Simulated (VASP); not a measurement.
Write the native input for VASP 6.6.1 that does the following.

| Property | Result |
| --- | --- |
| Task | single point |
| Functional | PBE |
| Potentials or basis | VASP PAW PBE potentials, release 64 (Re) |
| Cutoff | 520 eV |
| k mesh | 12 × 12 × 12 |
| Occupations | fermi-dirac, width 0.08 eV |
| Spin | no spin polarisation |
| Dipole correction | no |
| Further INCAR settings | ALGO = Normal; EDIFF = 1e-07; NBANDS = 10 |

The structure of Re lies in POSCAR:

```
Re
1.0
    2.6058319426      0.0000000000      0.0000000000
    0.0000000000      2.6058319426      0.0000000000
    0.0000000000      0.0000000000      2.6058319426
Re
1
Direct
    0.0000000000      0.0000000000      0.0000000000
```

This cell differs from its parent crystal: volume scaled by 1.03.

The input as run:

INCAR

```
SYSTEM = Re
PREC = Accurate
ENCUT = 520
EDIFF = 1E-7
ISMEAR = -1
SIGMA = 0.08
LREAL = .False.
LASPH = .True.
NELM = 80
ALGO = Normal
ISIF = 2
LWAVE = .False.
LCHARG = .False.
GGA = PE
NBANDS = 10
```

KPOINTS

```
Automatic mesh
0
Gamma
  12 12 12
  0 0 0
```

Potentials or basis: VASP PAW PBE potentials, release 64 (Re).

The run is started by

```bash
$ cat potpaw_PBE.64/Re/POTCAR > POTCAR
$ mpirun -np 1 vasp_std > vasp.out
```

It gave:

| Quantity | Value |
| --- | --- |
| Pressure | -8.2 GPa |

It took 8.4 s on 1 thread of Intel(R) Xeon(R) Platinum 8488C (Sapphire Rapids), on a shared host, peak memory 0.13 GiB.
